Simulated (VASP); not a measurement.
Write the native input for VASP 6.6.1 that does the following.

* Task: single point
* Functional: PBEsol
* Potentials or basis: VASP PAW PBE potentials, release 64 (Ti_sv)
* Cutoff: 550 eV
* k mesh: 12 × 12 × 14
* Occupations: gaussian, width 0.15 eV
* Spin: no spin polarisation
* Dipole correction: no
* Second try: not_converged
* Further INCAR settings: ALGO = All; EDIFF = 1e-06; NBANDS = 25

The structure of Ti lies in POSCAR:

```
Ti
1.0
    4.4607000000      0.0000000000      0.0000000000
   -2.2303500000      3.8630795187      0.0000000000
    0.0000000000      0.0000000000      2.5968000000
Ti
3
Direct
    0.0000000000      0.0000000000      0.0000000000
    0.3333333333      0.6666666667      0.5000000000
    0.6666666667      0.3333333333      0.5000000000
```

This isn't the form of Ti at room conditions, which is hcp.

The input as run:

INCAR

```
PREC     = Accurate       # precision mode
ENCUT    = 550            # plane-wave cutoff, eV
EDIFF    = 1E-6           # SCF threshold, eV
ISMEAR   = 0              # smearing method
SIGMA    = 0.15           # smearing width, eV
LREAL    = F              # projectors in reciprocal space
LASPH    = T              # aspherical terms in the spheres
NELM     = 300            # most SCF steps
ALGO     = All            # electronic algorithm
ISIF     = 2              # what is computed and relaxed
LWAVE    = F              # write WAVECAR
LCHARG   = F              # write CHGCAR
GGA      = PS             # functional
NBANDS   = 25             # bands
GGA_COMPAT= F            
ISEARCH  = 1            
KPAR     = 4
```

KPOINTS

```
Automatic mesh
0
Gamma
  12 12 14
```

Potentials or basis: VASP PAW PBE potentials, release 64 (Ti_sv).

Launch:

```sh
$ cat potpaw_PBE.64/Ti_sv/POTCAR > POTCAR
$ mpirun -np 4 vasp_std > vasp.out
```

Results of the run:

| Item | Value |
| --- | --- |
| Pressure | 14.3 GPa |
| Band gap on the k mesh | zero (bands 18 and 19 overlap by 0.42 eV) |

Caveat: the stress differs along the axes, from 9 to 24 GPa; the PAW data sets were made with another functional, which shifts forces and pressure a little.

It took 2.2 min on 4 MPI ranks on Intel(R) Xeon(R) Platinum 8259CL CPU @ 2.50GHz (Skylake/Cascade Lake), on a shared host, peak memory 0.41 GiB a rank.
